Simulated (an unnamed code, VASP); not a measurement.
# Two plane-wave programs on AlSi2Cl

INCAR

```
SYSTEM = AlSi2Cl
PREC = Accurate ; ENCUT = 600
EDIFF = 1E-7 ; ISMEAR = 0
SIGMA = 0.1 ; LREAL = .FALSE.
LASPH = .TRUE. ; NELM = 80
ALGO = Normal ; ISIF = 3
LWAVE = .FALSE. ; LCHARG = .FALSE.
GGA = PE ; IBRION = 2
NSW = 90 ; EDIFFG = -0.04
```

File KPOINTS:

```
Automatic mesh
0
G
  6 6 4
  0 0 0
```

File POSCAR:

```
AlSi2Cl
1.0
    3.8029854600      0.0000000000      0.0000000000
   -1.9014927300      3.2934820200      0.0000000000
    0.0000000000      0.0000000000      3.9426534200
Al Si Cl
1 2 1
Direct
    0.0000000000      0.0000000000      0.5000000000
    0.3333333300      0.6666666700      0.5000000000
    0.6666666700      0.3333333300      0.5000000000
    0.0000000000      0.0000000000      0.0000000000
```

Input for the unnamed code:

```yaml
crystal:
  lattice:
    - [3.80298546, 0.0, 0.0]
    - [-1.90149273, 3.29348202, 0.0]
    - [0.0, 0.0, 3.94265342]
  atoms:
    - { symbol: Al, position: [0.0, 0.0, 0.5] }
    - { symbol: Si, position: [0.33333333, 0.66666667, 0.5] }
    - { symbol: Si, position: [0.66666667, 0.33333333, 0.5] }
    - { symbol: Cl, position: [0.0, 0.0, 0.0] }
basis:
  ecutwfc: 420
kpoints:
  mp_grid: { grid: [6, 6, 4] }
hamiltonian:
  xc: pbe
scf:
  occupations: { method: gaussian, width: 0.1 }
  lower_state_search: "off"
output:
  forces: true
  stress: true
  eigenvalues: true
relax:
  adjacent_minimum: "off"
  f_tol: 0.04
  max_steps: 70
  cell: { stress_tol: 0.4 }
```

Alike in both runs: task relaxation of cell and atoms; functional PBE; k mesh 6 × 6 × 4; occupations gaussian, width 0.1 eV; no spin polarisation.

```csv
,VASP,unnamed code
version,VASP 6.6.1,unnamed code
potentials or method,"VASP PAW PBE potentials, release 64 (Al, Si, Cl), cutoff 600 eV","scalar-relativistic, plane waves, PAW"
valence electrons in the cell,18,18
```

The unnamed code gave:

* gap on the k mesh at the Fermi level, each at its own relaxed structure (eV): none
* relaxed volume (Å³/atom): 22.31
* relaxed cell length with the largest relative difference (Å): 5.115

Problem. Estimate VASP's values.

Solution. gap on the k mesh at the Fermi level, each at its own relaxed structure (eV): none; relaxed volume (Å³/atom): 22.44; relaxed cell length with the largest relative difference (Å): 5.132.

A gap of «none» marks a metal or a gap that the smearing closes.

The k mesh is coarse, so the values compare programs but aren't converged. Noted on VASP's run: the volume moved by over 15 %.

How long it took:

|  | unnamed code | VASP |
| --- | --- | --- |
| wall time | 17 s | not given |
| run on | 1 thread | 1 core |
| processor | Arm Neoverse V2 | Intel Xeon 8259CL |
| launch command | `dft run input.yaml --threads 1 --pin off --max-ram 2048MiB --backend cpu --events-out ev --progress --plain --runs-dir out` | `mpirun -np 1 vasp_std > vasp.out` |

Each run was timed once on a shared host, so it is rough. The unnamed code's time covers its whole relaxation, of 11 steps. The unnamed code was a development build. These times show the scale of the cost.
